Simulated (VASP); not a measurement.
# As in VASP: single point with LDA

Aim: the single point of As with LDA.

Program: VASP 6.6.1. These are calculated values, not measurements. Logs are shortened: lines on timing, memory, paths and dates and some standing lists are left out, and cuts for length are marked.

### 1 The cell of the first run

The cell holds a slab with vacuum, 6 atoms: a = 6.085 Å, b = 6.085 Å, c = 23.028 Å, α = 90.00°, β = 90.00°, γ = 120.00°.

### 2 Single point, LDA

Contents of INCAR:

```
ALGO = Normal
DIPOL = 0.5 0.5 0.652
EDIFF = 1E-6
ENCUT = 400
GGA_COMPAT = F
IDIPOL = 3
ISIF = 2
ISMEAR = 0
LASPH = T
LCHARG = T
LDIPOL = T
LELF = T
LREAL = F
LVACPOTAV = T
LVHAR = T
LWAVE = F
NBANDS = 24
NELM = 120
NELMDL = -8
PREC = Accurate
SIGMA = 0.04
```

Contents of KPOINTS:

```
k-points
0
Gamma
  6 6 1
```

Contents of POSCAR:

```
As
1.0
   -0.0000000282      6.0845158801      0.0000000000
   -5.2693453078     -3.0422579645      0.0000000000
    0.0000000000      0.0000000000     23.0279581038
As
6
Direct
    0.5000000000      0.0000000000      0.6183545271
    0.1666666667      0.3333333333      0.6168119526
    0.8333333333      0.6666666667      0.6285138731
    0.1833465513      0.6641704603      0.6835859752
    0.8358295397      0.0191760909      0.6835859752
    0.4808239091      0.3166534487      0.6835859752
```

Potentials or basis: VASP PAW LDA potentials, release 64 (As).

Launch:

```sh
> cat potpaw_LDA.64/As/POTCAR > POTCAR
> mpirun -np 1 vasp_std > vasp.out
```

OUTCAR:

```text
EDIFF = 1E-6
   ENCUT = 400
   ISIF = 2
   ISMEAR = 0
   LASPH = T
   LREAL = F
   NELM = 120
   NELMDL = -8
   PREC = Accurate

 ion  position               nearest neighbor table
   1  0.500  0.000  0.618-   6 2.49   4 2.49   5 2.49
   2  0.167  0.333  0.617-   5 2.49   6 2.49   4 2.49
   3  0.833  0.667  0.629-   5 2.49   6 2.49   4 2.49
   4  0.183  0.664  0.684-   3 2.49   1 2.49   2 2.49
   5  0.836  0.019  0.684-   3 2.49   1 2.49   2 2.49
   6  0.481  0.317  0.684-   3 2.49   1 2.49   2 2.49

  LATTYP: Found a hexagonal cell.
 ALAT       =     6.0845158801
 C/A-ratio  =     3.7846820614

  Lattice vectors:

 A1 = (  -0.0000000282,   6.0845158801,   0.0000000000)
 A2 = (  -5.2693453078,  -3.0422579645,   0.0000000000)
 A3 = (   0.0000000000,   0.0000000000,  23.0279581038)

Analysis of symmetry for initial positions (statically):
=====================================================================
 Subroutine PRICEL returns:
 Original cell was already a primitive cell.

 Routine SETGRP: Setting up the symmetry group for a
 hexagonal supercell.

 Subroutine GETGRP returns: Found  3 space group operations
 (whereof  1 operations were pure point group operations)
 out of a pool of 24 trial point group operations.

The static configuration has the point symmetry C_1 .
 The point group associated with its full space group is C_3 .

Analysis of symmetry for dynamics (positions and initial velocities):
=====================================================================
 Subroutine PRICEL returns:
 Original cell was already a primitive cell.

 Routine SETGRP: Setting up the symmetry group for a
 hexagonal supercell.

 Subroutine GETGRP returns: Found  3 space group operations
 (whereof  1 operations were pure point group operations)
 out of a pool of 24 trial point group operations.

The dynamic configuration has the point symmetry C_1 .
 The point group associated with its full space group is C_3 .

 Subroutine INISYM returns: Found  3 space group operations
 (whereof  1 operations are pure point group operations),
 and found     1 'primitive' translations

----------------------------------------------------------------------------------------

                                     Primitive cell

  volume of cell :     738.3089

  direct lattice vectors                    reciprocal lattice vectors
    -0.000000028  6.084515880  0.000000000    -0.094888449  0.164351613  0.000000000
    -5.269345308 -3.042257965  0.000000000    -0.189776896 -0.000000001  0.000000000
     0.000000000  0.000000000 23.027958104     0.000000000  0.000000000  0.043425474

  length of vectors
     6.084515880  6.084515880 23.027958104     0.189776896  0.189776896  0.043425474

  position of ions in fractional coordinates (direct lattice)
     0.500000000  1.000000000  0.618354527
     0.166666667  0.333333333  0.616811953
     0.833333333  0.666666667  0.628513873
     0.183346551  0.664170460  0.683585975
     0.835829540  0.019176091  0.683585975
     0.480823909  0.316653449  0.683585975

  ion indices of the primitive-cell ions
   primitive index   ion index
                 1           1
                 2           2
                 3           3
                 4           4
                 5           5
                 6           6

----------------------------------------------------------------------------------------

 KPOINTS: k-points

Automatic generation of k-mesh.
 Grid dimensions read from file:
 generate k-points for:    6    6    1

 Generating k-lattice:

  Cartesian coordinates                     Fractional coordinates (reciprocal lattice)
    -0.015814741  0.027391935  0.000000000     0.166666667  0.000000000  0.000000000
    -0.031629483 -0.000000000  0.000000000     0.000000000  0.166666667  0.000000000
     0.000000000  0.000000000  0.043425474     0.000000000  0.000000000  1.000000000

  Length of vectors
     0.031629483  0.031629483  0.043425474

  Shift w.r.t. Gamma in fractional coordinates (k-lattice)
     0.000000000  0.000000000  0.000000000

 Subroutine IBZKPT returns following result:
 ===========================================

 Found      8 irreducible k-points:

 Following reciprocal coordinates:
            Coordinates               Weight
  0.000000  0.000000  0.000000      1.000000
  0.166667 -0.000000  0.000000      6.000000
  0.333333 -0.000000  0.000000      6.000000
  0.500000  0.000000  0.000000      3.000000
  0.166667  0.166667  0.000000      6.000000
  0.333333  0.166667  0.000000      6.000000
 -0.333333  0.500000  0.000000      6.000000
  0.333333  0.333333  0.000000      2.000000
   k-points           NKPTS =      8   k-points in BZ     NKDIM =      8   number of bands    NBANDS=     24
   number of dos      NEDOS =    301   number of ions     NIONS =      6
   total plane-waves  NPLWV = 240000
   dimension x,y,z NGX =    40 NGY =   40 NGZ =  150
   dimension x,y,z NGXF=    80 NGYF=   80 NGZF=  300
   ions per type =               6
   NGX,Y,Z   is equivalent  to a cutoff of  10.93, 10.93, 10.83 a.u.
   NGXF,Y,Z  is equivalent  to a cutoff of  21.86, 21.86, 21.66 a.u.
 SYSTEM =  unknown system
   PREC   = accura    normal or accurate (medium, high low for compatibility)
   ISTART =      0    job   : 0-new  1-cont  2-samecut
   ICHARG =      2    charge: 1-file 2-atom 10-const
   ISPIN  =      1    spin polarized calculation?
   LNONCOLLINEAR =      F non collinear calculations
   LSORBIT =      F    spin-orbit coupling
   LASPH  =      T    aspherical Exc in radial PAW
   ENCUT  =  400.0 eV  29.40 Ry    5.42 a.u.   9.92  9.92 37.55*2*pi/ulx,y,z
   NELM   =    120;   NELMIN=  2; NELMDL= -8     # of ELM steps
   EDIFF  = 0.1E-05   stopping-criterion for ELM
   LREAL  =      F    real-space projection
   EDIFFG = 0.1E-04   stopping-criterion for IOM
   NSW    =      0    number of steps for IOM
   IBRION =     -1    ionic relax: 0-MD 1-quasi-New 2-CG
   NFREE  =      0    steps in history (QN), initial steepest desc. (CG)
   ISIF   =      2    stress and relaxation
   ISYM   =      2    0-nonsym 1-usesym 2-fastsym
   POTIM  = 0.5000    time-step for ionic-motion
   TEBEG  =    0.0;   TEEND  =   0.0 temperature during run
   PSTRESS=    0.0 pullay stress
   NELECT =      30.0000    total number of electrons
   NUPDOWN=      -1.0000    fix difference up-down
   EMIN   =  10.00;   EMAX   =-10.00  energy-range for DOS
   EFERMI =   0.00;   METHOD = LEGACY
   ISMEAR =     0;   SIGMA  =   0.04  broadening in eV -4-tet -1-fermi 0-gaus
   EFERMI_NEDOS =   21; number of points for ismear=-14 and -15
   IALGO  =     38    algorithm
   IMIX   =      4    mixing-type and parameters
     AMIX     =   0.40;   BMIX     =  1.00
     AMIX_MAG =   1.60;   BMIX_MAG =  1.00
  volume/ion in A,a.u.               =     123.05       830.39
  Fermi-wavevector in a.u.,A,eV,Ry     =   0.562820  1.063575  4.309862  0.316766
  Thomas-Fermi vector in A             =   1.599700
   LORBIT       =      0    0 simple, 1 ext, 2 COOP (PROOUT), +10 PAW based schemes
   GGA     = CA    functional components
   LHFCALC =     F    Hartree Fock is set to
   AEXX    =    0.0000 exact exchange contribution
   IVDW    =     0    specifies the selected vdW correction
   LEPSILON=     F    determine dielectric tensor
   LRPA    =     F    only Hartree local field effects (RPA)
 non-spin polarized calculation
 Gauss-broadening in eV      SIGMA  =   0.04
  energy-cutoff  :      400.00
  volume of cell :      738.31
 maximum number of plane-waves:     13464
   NGX = 19   NGY = 19   NGZ = 75

 dipolmoment           0.000000      0.000000      0.000089 electrons x Angstroem

 number of electron      30.0000004 magnetization

 dipolmoment           0.000000      0.000000     -0.000382 electrons x Angstroem

 Free energy of the ion-electron system (eV)
  ---------------------------------------------------
  ext. energy  EPLUGINS =         0.00000000
  ---------------------------------------------------
  free energy    TOTEN  =       -31.27837446 eV

  energy without entropy =      -31.27837446  energy(sigma->0) =      -31.27837446

 E-fermi :  -3.1944     XC(G=0):  -2.3840

 val. band max:       -3.4064321333   @ k =   0.0000   0.0000   0.0000
 cond. band min:      -2.2554634826   @ k =   0.3333   0.3333   0.0000
 fundamental gap:      1.1509686506
 Fermi energy:        -3.1943893280

 k-point     1 :       0.0000    0.0000    0.0000
  band No.  band energies     occupation
      1     -17.5069      2.00000
      2     -13.7467      2.00000
      3     -13.7051      2.00000
      4     -13.7051      2.00000
      5     -13.6756      2.00000
      6     -11.2462      2.00000
[... 16 lines left out ...]
     23       0.6904      0.00000
     24       0.8611      0.00000

 k-point     2 :       0.1667   -0.0000    0.0000
  band No.  band energies     occupation
      1     -17.3758      2.00000
      2     -14.5840      2.00000
      3     -14.3387      2.00000
      4     -13.1566      2.00000
      5     -12.8811      2.00000
      6     -11.2028      2.00000
[... 16 lines left out ...]
     23       0.5835      0.00000
     24       1.0606      0.00000

 k-point     3 :       0.3333   -0.0000    0.0000
  band No.  band energies     occupation
      1     -16.9878      2.00000
      2     -15.5232      2.00000
      3     -14.7360      2.00000
      4     -12.9556      2.00000
      5     -12.0028      2.00000
      6     -11.1422      2.00000
[... 16 lines left out ...]
     23       0.9934      0.00000
     24       1.2211      0.00000
[... 82 lines left out ...]
 k-point     7 :      -0.3333    0.5000    0.0000
  band No.  band energies     occupation
      1     -16.6105      2.00000
      2     -15.8773      2.00000
      3     -15.2520      2.00000
      4     -12.4580      2.00000
      5     -11.7537      2.00000
      6     -11.2238      2.00000
[... 16 lines left out ...]
     23       0.7033      0.00000
     24       1.0439      0.00000

 k-point     8 :       0.3333    0.3333    0.0000
  band No.  band energies     occupation
      1     -16.0673      2.00000
      2     -16.0453      2.00000
      3     -15.8865      2.00000
      4     -11.7521      2.00000
      5     -11.7179      2.00000
      6     -11.5856      2.00000
[... 16 lines left out ...]
     23       1.0491      0.00000
     24       1.0623      0.00000

------------------------ aborting loop because EDIFF is reached ----------------------------------------

 vacuum level on the upper side and lower side of the slab       (xc-potential included)        -0.135        -0.124

  FORCE on cell =-STRESS in cart. coord.  units (eV):
  Direction    XX          YY          ZZ          XY          YZ          ZX
  --------------------------------------------------------------------------------------
  -------------------------------------------------------------------------------------
  Total       -0.8903571     -0.8903571     -2.9727805     -0.0000000      0.0000000      0.0000000
  in kB       -1.9321314     -1.9321314     -6.4511227     -0.0000000      0.0000000      0.0000000
  external PRESSURE =      -3.4384618 kB  Pullay stress =       0.0000000 kB

 VOLUME and BASIS-vectors are now :
 -----------------------------------------------------------------------------
  energy-cutoff  :      400.00
  volume of cell :      738.31
      direct lattice vectors                 reciprocal lattice vectors
    -0.000000028  6.084515880  0.000000000    -0.094888449  0.164351613  0.000000000
    -5.269345308 -3.042257965  0.000000000    -0.189776896 -0.000000001  0.000000000
     0.000000000  0.000000000 23.027958104     0.000000000  0.000000000  0.043425474

 POSITION                                       TOTAL-FORCE (eV/Angst)
 -----------------------------------------------------------------------------------
     -0.00000      3.04226     14.23944         0.000000     -0.000000      0.797387
     -1.75645     -0.00000     14.20392         0.000000     -0.000000      0.900664
     -3.51290      3.04226     14.47339         0.000000     -0.000000      0.291348
     -3.49974     -0.90500     15.74159        -0.007441     -0.102757     -0.663133
     -0.10105      5.02728     15.74159         0.092710      0.044935     -0.663133
     -1.66856      1.96224     15.74159        -0.085270      0.057822     -0.663133
 -----------------------------------------------------------------------------------
    total drift:                                0.000000      0.000001     -0.000367

  FREE ENERGIE OF THE ION-ELECTRON SYSTEM (eV)
  ---------------------------------------------------
  free  energy   TOTEN  =       -31.2783744638 eV

  energy  without entropy=      -31.2783744638  energy(sigma->0) =      -31.27837446

 vacuum level on the upper side and lower side of the slab         1.741         1.743
```

Run time: 4.8 min. Hardware: 1 thread of Intel Xeon 8481C, shared host; peak memory 0.39 GiB.

Results:

* Free energy: -31.2784 eV
* Largest force: 0.901 eV/Å
* Band gap on the k mesh: 1.15 eV (least direct gap 1.34 eV)
* Ionisation potential of the upper face: 5.15 eV

Forces in eV/Å, atoms in the order of the input:
```
As   0.000  0.000  0.797
As   0.000  0.000  0.901
As   0.000  0.000  0.291
As  -0.007 -0.103 -0.663
As   0.093  0.045 -0.663
As  -0.085  0.058 -0.663
```
